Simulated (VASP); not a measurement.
# Ni (Fm-3m) in VASP: further runs, part 2 of 2

VASP 6.6.1. The steps go on from the part before.

### 4 Single point, PBEsol, collinear spin, ferromagnetic start (9.56 Å³/atom)

This run uses another cell than the first one, of 9.56 Å³/atom.

INCAR reads:

```
PREC     = Accurate       # precision mode
ENCUT    = 520            # plane-wave cutoff, eV
EDIFF    = 1E-6           # SCF threshold, eV
ISMEAR   = -1             # smearing method
SIGMA    = 0.05           # smearing width, eV
LREAL    = F              # projectors in reciprocal space
LASPH    = T              # aspherical terms in the spheres
NELM     = 150            # most SCF steps
ALGO     = Normal         # electronic algorithm
ISIF     = 2              # what is computed and relaxed
LWAVE    = F              # write WAVECAR
LCHARG   = F              # write CHGCAR
ISPIN    = 2              # spin polarisation
MAGMOM   = 0.651          # initial moments
LORBIT   = 11             # projections on sites
LMAXMIX  = 4              # l up to which the mixer works
GGA      = PS             # functional
NBANDS   = 15             # bands
```

KPOINTS reads:

```
Automatic mesh
0
Gamma
  26 26 26
```

POSCAR reads:

```
Ni
1.0
    0.0000000000      1.6844861771      1.6844861771
    1.6844861771      0.0000000000      1.6844861771
    1.6844861771      1.6844861771      0.0000000000
Ni
1
Direct
    0.0000000000      0.0000000000      0.0000000000
```

Potentials or basis: VASP PAW PBE potentials, release 64 (Ni).

Started as:

```
$ cat potpaw_PBE.64/Ni/POTCAR > POTCAR
$ mpirun -np 1 vasp_std > vasp.out
```

OUTCAR:

```text
PREC = Accurate
   ENCUT = 520
   EDIFF = 1E-6
   ISMEAR = -1
   LREAL = F
   LASPH = T
   NELM = 150
   ISIF = 2
   ISPIN = 2
   LORBIT = 11
   GGA = PS

 ion  position               nearest neighbor table
   1  0.000  0.000  0.000-

  LATTYP: Found a face centered cubic cell.
 ALAT       =     3.3689723542

  Lattice vectors:

 A1 = (   0.0000000000,   1.6844861771,   1.6844861771)
 A2 = (   1.6844861771,   0.0000000000,   1.6844861771)
 A3 = (   1.6844861771,   1.6844861771,   0.0000000000)

Analysis of symmetry for initial positions (statically):
=====================================================================
 Subroutine PRICEL returns:
 Original cell was already a primitive cell.

 Routine SETGRP: Setting up the symmetry group for a
 face centered cubic supercell.

 Subroutine GETGRP returns: Found 48 space group operations
 (whereof 48 operations were pure point group operations)
 out of a pool of 48 trial point group operations.

The static configuration has the point symmetry O_h .

Analysis of symmetry for dynamics (positions and initial velocities):
=====================================================================
 Subroutine PRICEL returns:
 Original cell was already a primitive cell.
[... 622 lines left out ...]
      8      40.7963      0.00000
      9      40.7963      0.00000
     10      40.7963      0.00000
     11      44.3892      0.00000
     12      44.3892      0.00000
     13      44.3892      0.00000
     14      46.8115      0.00000
[... 403 lines left out ...]
      4       9.1042      1.00000
      5      11.0486      0.86693
      6      11.1011      0.69508
      7      21.3887      0.00000
      8      34.6301      0.00000
      9      37.0808      0.00000
     10      39.0968      0.00000
     11      41.5629      0.00000
     12      43.2202      0.00000
     13      47.7288      0.00000
     14      55.3871      0.00000
     15      57.5652      0.00000

 [... further k-points ...]
[... 5 lines left out ...]
  --------------------------------------------------------------------------------------
  -------------------------------------------------------------------------------------
  Total        1.3554174      1.3554174      1.3554174     -0.0000000     -0.0000000      0.0000000
  in kB      227.1701595    227.1701595    227.1701595     -0.0000000     -0.0000000      0.0000000
  external PRESSURE =     227.1701595 kB  Pullay stress =       0.0000000 kB

 VOLUME and BASIS-vectors are now :
 -----------------------------------------------------------------------------
  energy-cutoff  :      520.00
  volume of cell :        9.56
      direct lattice vectors                 reciprocal lattice vectors
     0.000000000  1.684486177  1.684486177    -0.296826419  0.296826419  0.296826419
     1.684486177  0.000000000  1.684486177     0.296826419 -0.296826419  0.296826419
     1.684486177  1.684486177  0.000000000     0.296826419  0.296826419 -0.296826419

 POSITION                                       TOTAL-FORCE (eV/Angst)
 -----------------------------------------------------------------------------------
      0.00000      0.00000      0.00000        -0.000000     -0.000000      0.000000
 -----------------------------------------------------------------------------------
    total drift:                                0.000000     -0.000000      0.000000

  FREE ENERGIE OF THE ION-ELECTRON SYSTEM (eV)
  ---------------------------------------------------
  free  energy   TOTEN  =        -6.0886064808 eV

  energy  without entropy=       -6.0760029949  energy(sigma->0) =       -6.08230474

 total charge

# of ion       s       p       d       tot
------------------------------------------
    1        0.561   0.631   8.387   9.579

 magnetization (x)

# of ion       s       p       d       tot
------------------------------------------
    1       -0.007  -0.024   0.606   0.576
```

Wall time 58 s (1 thread of Intel Xeon 6975P-C (Granite Rapids), shared host); peak memory 0.22 GiB.

What came out:

```
Free energy                                           : -6.0886 eV
Pressure                                              : 22.7 GPa
Net moment                                            : 0.58 μB per cell
Site moments                                          : Ni +0.58 μB
Valence electrons inside the program's atomic spheres : Ni 9.58
```

Caveat: the cell stands under pressure; the PAW data sets were made with another functional, which shifts forces and pressure a little.

### 5 Single point, PBEsol, collinear spin, ferromagnetic start (9.98 Å³/atom)

This run uses another cell than the first one, of 9.98 Å³/atom.

INCAR reads:

```
PREC = Accurate
ENCUT = 520
EDIFF = 1E-7
ISMEAR = -1
SIGMA = 0.05
LREAL = F
LASPH = T
NELM = 150
ALGO = Normal
ISIF = 2
LWAVE = F
LCHARG = F
ISPIN = 2
MAGMOM = 0.651
LORBIT = 11
LMAXMIX = 4
GGA = PS
NBANDS = 15
```

KPOINTS is that of step 4.

POSCAR reads:

```
Ni
1.0
    0.0000000000      1.7085535169      1.7085535169
    1.7085535169      0.0000000000      1.7085535169
    1.7085535169      1.7085535169      0.0000000000
Ni
1
Direct
    0.0000000000      0.0000000000      0.0000000000
```

Started as:

```
$ cat potpaw_PBE.64/Ni/POTCAR > POTCAR
$ mpirun -np 1 vasp_std > vasp.out
```

Run time: 65 s. Hardware: 1 thread of Intel Xeon 6975P-C (Granite Rapids), shared host; peak memory 0.22 GiB.

Results (log left out):

* Free energy: -6.1302 eV
* Pressure: 9.9 GPa
* Net moment: 0.59 μB per cell
* Site moments: Ni +0.59 μB
* Valence electrons inside the program's atomic spheres: Ni 9.48

Levels at points of the mesh, in eV from the Fermi level:
Spin up:
```csv
k point,band 1,band 2,band 3,band 4,band 5,band 6,band 7,band 8,band 9,band 10
"(0.00, 0.00, 0.00)",-9.68,-2.63,-2.63,-2.63,-1.31,-1.31,24.43,28.96,28.96,28.96
"(0.50, 0.00, 0.00)",-5.34,-2.64,-2.64,-0.54,-0.54,-0.50,6.31,22.88,26.17,26.17
"(0.50, 0.50, 0.00)",-5.20,-4.66,-0.50,-0.38,-0.38,2.45,10.01,15.60,15.60,20.83
```
Spin down:
| k point | band 1 | band 2 | band 3 | band 4 | band 5 | band 6 | band 7 | band 8 | band 9 | band 10 |
| --- | --- | --- | --- | --- | --- | --- | --- | --- | --- | --- |
| (0.00, 0.00, 0.00) | -9.69 | -1.95 | -1.95 | -1.95 | -0.74 | -0.74 | 24.33 | 28.96 | 28.96 | 28.96 |
| (0.50, 0.00, 0.00) | -4.94 | -2.06 | -2.06 | -0.53 | 0.16 | 0.16 | 6.71 | 22.79 | 26.26 | 26.26 |
| (0.50, 0.50, 0.00) | -4.87 | -4.11 | 0.10 | 0.41 | 0.41 | 2.45 | 10.27 | 15.63 | 15.63 | 21.03 |

Caveat: the cell stands under pressure; the PAW data sets were made with another functional, which shifts forces and pressure a little.

### 6 The runs side by side

```csv
task,cell,k mesh,cutoff (eV),gap on the mesh (eV),pressure (GPa),moment (μB)
relaxation of cell and atoms,"relaxed from a = 2.492 Å, angles 60.0°, 1 atom",15 × 15 × 15,600,none,-0.1,0.64
single point,"a = 2.347 Å, angles 60.0°, 1 atom",26 × 26 × 26,520,none,39.1,0.57
single point,"a = 2.382 Å, angles 60.0°, 1 atom",26 × 26 × 26,520,none,22.7,0.58
single point,"a = 2.416 Å, angles 60.0°, 1 atom",26 × 26 × 26,520,none,9.9,0.59
```

Alike in all rows: level PBEsol; potentials or basis VASP PAW PBE potentials, release 64 (Ni); spin collinear, ferromagnetic start; smearing fermi-dirac 0.05 eV.

Caveats: the PAW data sets were made with another functional, which shifts forces and pressure a little; the cell stands under pressure (at least some runs).

Total energies depend on the potentials used, so only differences within one code and one set of settings carry meaning.
